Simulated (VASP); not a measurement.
# Co2Cl (P4/mmm) in VASP: single point with PBE

Aim: the single point of Co2Cl with PBE.

Everything below comes from runs of VASP 6.6.1. Logs are shortened: lines on timing, memory, paths and dates and some standing lists are left out, and cuts for length are marked.

### Step 1. The cell of the first run

The structure is tetragonal, space group P4/mmm (No. 123). The conventional cell has a = 4.068 Å, b = 4.068 Å, c = 3.555 Å, α = 90.00°, β = 90.00°, γ = 90.00°. Within 2.7 Å of Co (site symmetry mmm) lie 2 Cl at 2.03 Å. Cl (site symmetry 4/mmm) has 4 Co at 2.03 Å within 2.7 Å.

The cell was generated, and may not be a known phase.

### Step 2. Single point, PBE, collinear spin, ferromagnetic start

The input, INCAR:

```
SYSTEM = Co2Cl
ALGO = Normal
EDIFF = 1E-6
ENCUT = 600
GGA = PE
GGA_COMPAT = .FALSE.
ISIF = 2
ISMEAR = 0
ISPIN = 2
LASPH = .TRUE.
LCHARG = .FALSE.
LMAXMIX = 4
LORBIT = 11
LREAL = .FALSE.
LWAVE = .FALSE.
MAGMOM = 3 3 0
NBANDS = 24
NELM = 200
PREC = Accurate
SIGMA = 0.1
```

The input, KPOINTS:

```
k-points
0
G
  4 4 6
  0 0 0
```

The input, POSCAR:

```
Co2Cl
1.0
    4.0679708700      0.0000000000      0.0000000000
    0.0000000000      4.0679708700      0.0000000000
    0.0000000000      0.0000000000      3.5546510200
Co Cl
2 1
Direct
    0.0000000000      0.5000000000      0.0000000000
    0.5000000000      0.0000000000      0.0000000000
    0.0000000000      0.0000000000      0.0000000000
```

Potentials or basis: VASP PAW PBE potentials, release 64 (Co, Cl).

Run with:

```console
$ cat potpaw_PBE.64/Co/POTCAR potpaw_PBE.64/Cl/POTCAR > POTCAR
$ mpirun -np 1 vasp_std > vasp.out
```

OUTCAR:

```text
SYSTEM = Co2Cl
   EDIFF = 1E-6
   ENCUT = 600
   GGA = PE
   ISIF = 2
   ISMEAR = 0
   ISPIN = 2
   LASPH = .TRUE.
   LORBIT = 11
   LREAL = .FALSE.
   NELM = 200
   PREC = Accurate

 ion  position               nearest neighbor table
   1  0.000  0.500  0.000-   3 2.03   3 2.03   2 2.88   2 2.88   2 2.88   2 2.88
   2  0.500  0.000  0.000-   3 2.03   3 2.03   1 2.88   1 2.88   1 2.88   1 2.88
   3  0.000  0.000  0.000-   1 2.03   2 2.03   1 2.03   2 2.03

  LATTYP: Found a simple tetragonal cell.
 ALAT       =     4.0679708700
 C/A-ratio  =     0.8738142759

  Lattice vectors:

 A1 = (   4.0679708700,   0.0000000000,   0.0000000000)
 A2 = (   0.0000000000,   4.0679708700,   0.0000000000)
 A3 = (   0.0000000000,   0.0000000000,   3.5546510200)

Analysis of symmetry for initial positions (statically):
=====================================================================
 Subroutine PRICEL returns:
 Original cell was already a primitive cell.

 Routine SETGRP: Setting up the symmetry group for a
 simple tetragonal supercell.

 Subroutine GETGRP returns: Found 16 space group operations
 (whereof 16 operations were pure point group operations)
 out of a pool of 16 trial point group operations.

The static configuration has the point symmetry D_4h.

Analysis of symmetry for dynamics (positions and initial velocities):
=====================================================================
 Subroutine PRICEL returns:
 Original cell was already a primitive cell.

 Routine SETGRP: Setting up the symmetry group for a
 simple tetragonal supercell.

 Subroutine GETGRP returns: Found 16 space group operations
 (whereof 16 operations were pure point group operations)
 out of a pool of 16 trial point group operations.

The dynamic configuration has the point symmetry D_4h.

Analysis of structural, dynamic, and magnetic symmetry:
=====================================================================
 Subroutine PRICEL returns:
 Original cell was already a primitive cell.

 Routine SETGRP: Setting up the symmetry group for a
 simple tetragonal supercell.

 Subroutine GETGRP returns: Found 16 space group operations
 (whereof 16 operations were pure point group operations)
 out of a pool of 16 trial point group operations.

The overall configuration has the point symmetry D_4h.

 Subroutine INISYM returns: Found 16 space group operations
 (whereof 16 operations are pure point group operations),
 and found     1 'primitive' translations

----------------------------------------------------------------------------------------

                                     Primitive cell

  volume of cell :      58.8237

  direct lattice vectors                    reciprocal lattice vectors
     4.067970870  0.000000000  0.000000000     0.245822803  0.000000000  0.000000000
     0.000000000  4.067970870  0.000000000     0.000000000  0.245822803  0.000000000
     0.000000000  0.000000000  3.554651020     0.000000000  0.000000000  0.281321568

  length of vectors
     4.067970870  4.067970870  3.554651020     0.245822803  0.245822803  0.281321568

  position of ions in fractional coordinates (direct lattice)
     0.000000000  0.500000000  0.000000000
     0.500000000  0.000000000  0.000000000
     0.000000000  0.000000000  0.000000000

  ion indices of the primitive-cell ions
   primitive index   ion index
                 1           1
                 2           2
                 3           3

----------------------------------------------------------------------------------------

 KPOINTS: k-points

Automatic generation of k-mesh.
 Grid dimensions read from file:
 generate k-points for:    4    4    6

 Generating k-lattice:

  Cartesian coordinates                     Fractional coordinates (reciprocal lattice)
     0.061455701  0.000000000  0.000000000     0.250000000  0.000000000  0.000000000
     0.000000000  0.061455701  0.000000000     0.000000000  0.250000000  0.000000000
     0.000000000  0.000000000  0.046886928     0.000000000  0.000000000  0.166666667

  Length of vectors
     0.061455701  0.061455701  0.046886928

  Shift w.r.t. Gamma in fractional coordinates (k-lattice)
     0.000000000  0.000000000  0.000000000

 Subroutine IBZKPT returns following result:
 ===========================================

 Found     24 irreducible k-points:

 Following reciprocal coordinates:
            Coordinates               Weight
  0.000000  0.000000  0.000000      1.000000
  0.250000  0.000000  0.000000      4.000000
  0.500000  0.000000  0.000000      2.000000
  0.250000  0.250000  0.000000      4.000000
  0.500000  0.250000  0.000000      4.000000
  0.500000  0.500000  0.000000      1.000000
[... 16 lines left out ...]
  0.500000  0.250000  0.500000      4.000000
  0.500000  0.500000  0.500000      1.000000
   k-points           NKPTS =     24   k-points in BZ     NKDIM =     24   number of bands    NBANDS=     24
   number of dos      NEDOS =    301   number of ions     NIONS =      3
   total plane-waves  NPLWV =  28672
   dimension x,y,z NGX =    32 NGY =   32 NGZ =   28
   dimension x,y,z NGXF=    64 NGYF=   64 NGZF=   56
   ions per type =               2   1
   NGX,Y,Z   is equivalent  to a cutoff of  13.08, 13.08, 13.10 a.u.
   NGXF,Y,Z  is equivalent  to a cutoff of  26.15, 26.15, 26.19 a.u.
 SYSTEM =  Co2Cl
   PREC   = accura    normal or accurate (medium, high low for compatibility)
   ISTART =      0    job   : 0-new  1-cont  2-samecut
   ICHARG =      2    charge: 1-file 2-atom 10-const
   ISPIN  =      2    spin polarized calculation?
   LNONCOLLINEAR =      F non collinear calculations
   LSORBIT =      F    spin-orbit coupling
   LASPH  =      T    aspherical Exc in radial PAW
   ENCUT  =  600.0 eV  44.10 Ry    6.64 a.u.   8.12  8.12  7.10*2*pi/ulx,y,z
   NELM   =    200;   NELMIN=  2; NELMDL= -5     # of ELM steps
   EDIFF  = 0.1E-05   stopping-criterion for ELM
   LREAL  =      F    real-space projection
   EDIFFG = 0.1E-04   stopping-criterion for IOM
   NSW    =      0    number of steps for IOM
   IBRION =     -1    ionic relax: 0-MD 1-quasi-New 2-CG
   NFREE  =      0    steps in history (QN), initial steepest desc. (CG)
   ISIF   =      2    stress and relaxation
   ISYM   =      2    0-nonsym 1-usesym 2-fastsym
   POTIM  = 0.5000    time-step for ionic-motion
   TEBEG  =    0.0;   TEEND  =   0.0 temperature during run
   PSTRESS=    0.0 pullay stress
   NELECT =      25.0000    total number of electrons
   NUPDOWN=      -1.0000    fix difference up-down
   EMIN   =  10.00;   EMAX   =-10.00  energy-range for DOS
   EFERMI =   0.00;   METHOD = LEGACY
   ISMEAR =     0;   SIGMA  =   0.10  broadening in eV -4-tet -1-fermi 0-gaus
   EFERMI_NEDOS =   21; number of points for ismear=-14 and -15
   IALGO  =     38    algorithm
   IMIX   =      4    mixing-type and parameters
     AMIX     =   0.40;   BMIX     =  1.00
     AMIX_MAG =   1.60;   BMIX_MAG =  1.00
  volume/ion in A,a.u.               =      19.61       132.32
  Fermi-wavevector in a.u.,A,eV,Ry     =   1.230847  2.325963 20.612602  1.514984
  Thomas-Fermi vector in A             =   2.365679
   LORBIT       =     11    0 simple, 1 ext, 2 COOP (PROOUT), +10 PAW based schemes
   GGA     = PE    functional components
   LHFCALC =     F    Hartree Fock is set to
   AEXX    =    0.0000 exact exchange contribution
   IVDW    =     0    specifies the selected vdW correction
   LEPSILON=     F    determine dielectric tensor
   LRPA    =     F    only Hartree local field effects (RPA)
 spin polarized calculation
 Gauss-broadening in eV      SIGMA  =   0.10
  energy-cutoff  :      600.00
  volume of cell :       58.82
 maximum number of plane-waves:      1984
   NGX = 17   NGY = 17   NGZ = 15

 number of electron      25.0000017 magnetization       3.0578818

 Free energy of the ion-electron system (eV)
  ---------------------------------------------------
  ext. energy  EPLUGINS =         0.00000000
  ---------------------------------------------------
  free energy    TOTEN  =       -12.78400462 eV

  energy without entropy =      -12.76498812  energy(sigma->0) =      -12.77449637

 E-fermi :   4.8414     XC(G=0):  -9.6348

 val. band max:        4.8359289150   @ k =   0.5000   0.5000   0.5000
 cond. band min:       4.8429233500   @ k =   0.2500   0.2500   0.5000
 fundamental gap:      0.0069944351
 Fermi energy:         4.8414113813

 spin component 1

 k-point     1 :       0.0000    0.0000    0.0000
  band No.  band energies     occupation
      1     -14.7247      1.00000
      2      -2.5555      1.00000
      3      -2.5555      1.00000
      4      -0.8129      1.00000
      5       0.9035      1.00000
      6       1.0659      1.00000
[... 16 lines left out ...]
     23      16.7841      0.00000
     24      17.7714      0.00000
[... 597 lines left out ...]
      1     -13.8191      1.00000
      2      -4.6492      1.00000
      3      -4.6492      1.00000
      4      -2.8760      1.00000
      5       2.1064      1.00000
      6       2.2797      1.00000
[... 16 lines left out ...]
     23      15.8680      0.00000
     24      17.5718      0.00000
 Fermi energy:         4.8414113813

 spin component 2

 k-point     1 :       0.0000    0.0000    0.0000
  band No.  band energies     occupation
      1     -14.6323      1.00000
      2      -2.5252      1.00000
      3      -2.5252      1.00000
      4      -0.6539      1.00000
      5       1.4077      1.00000
      6       2.3011      1.00000
[... 16 lines left out ...]
     23      17.1191      0.00000
     24      17.6237      0.00000
[... 598 lines left out ...]
      2      -4.4361      1.00000
      3      -4.4361      1.00000
      4      -2.6042      1.00000
      5       3.6352      1.00000
      6       3.6352      1.00000
[... 16 lines left out ...]
     23      15.8300      0.00000
     24      17.3892      0.00000

------------------------ aborting loop because EDIFF is reached ----------------------------------------

  FORCE on cell =-STRESS in cart. coord.  units (eV):
  Direction    XX          YY          ZZ          XY          YZ          ZX
  --------------------------------------------------------------------------------------
  -------------------------------------------------------------------------------------
  Total        2.6093443      2.6093443     -0.9791008      0.0000000     -0.0000000     -0.0000000
  in kB       71.0704929     71.0704929    -26.6676879      0.0000000     -0.0000000     -0.0000000
  external PRESSURE =      38.4910993 kB  Pullay stress =       0.0000000 kB

 VOLUME and BASIS-vectors are now :
 -----------------------------------------------------------------------------
  energy-cutoff  :      600.00
  volume of cell :       58.82
      direct lattice vectors                 reciprocal lattice vectors
     4.067970870  0.000000000  0.000000000     0.245822803  0.000000000  0.000000000
     0.000000000  4.067970870  0.000000000     0.000000000  0.245822803  0.000000000
     0.000000000  0.000000000  3.554651020     0.000000000  0.000000000  0.281321568

 POSITION                                       TOTAL-FORCE (eV/Angst)
 -----------------------------------------------------------------------------------
      0.00000      2.03399      0.00000         0.000000      0.000000      0.000000
      2.03399      0.00000      0.00000         0.000000      0.000000      0.000000
      0.00000      0.00000      0.00000         0.000000      0.000000      0.000000
 -----------------------------------------------------------------------------------
    total drift:                                0.000000      0.000000     -0.000000

  FREE ENERGIE OF THE ION-ELECTRON SYSTEM (eV)
  ---------------------------------------------------
  free  energy   TOTEN  =       -12.7840046179 eV

  energy  without entropy=      -12.7649881169  energy(sigma->0) =      -12.77449637

 total charge

# of ion       s       p       d       tot
------------------------------------------
    1        0.362   0.369   7.477   8.208
    2        0.362   0.369   7.477   8.208
    3        1.580   3.568   0.000   5.147
--------------------------------------------------
tot          2.303   4.306  14.954  21.563

 magnetization (x)

# of ion       s       p       d       tot
------------------------------------------
    1        0.012  -0.006   1.549   1.556
    2        0.012  -0.006   1.549   1.556
    3       -0.000   0.083   0.000   0.083
--------------------------------------------------
tot          0.024   0.071   3.099   3.194
```

Run time: 38 s. Hardware: 1 thread of Intel Xeon (Emerald Rapids), shared host; peak memory 0.23 GiB.

Results:

| Quantity | Value |
| --- | --- |
| Free energy | -12.7840 eV |
| Pressure | 3.8 GPa |
| Net moment | 3.06 μB per cell |
| Site moments | Co +1.56; Cl +0.08 μB |
| Valence electrons inside the program's atomic spheres | Co 8.21; Cl 5.15 |

Caveat: the k points lie up to 0.39 Å⁻¹ apart. With open d or f shells a metallic result of PBE can be an artefact of self-interaction; +U or a hybrid may open a gap.
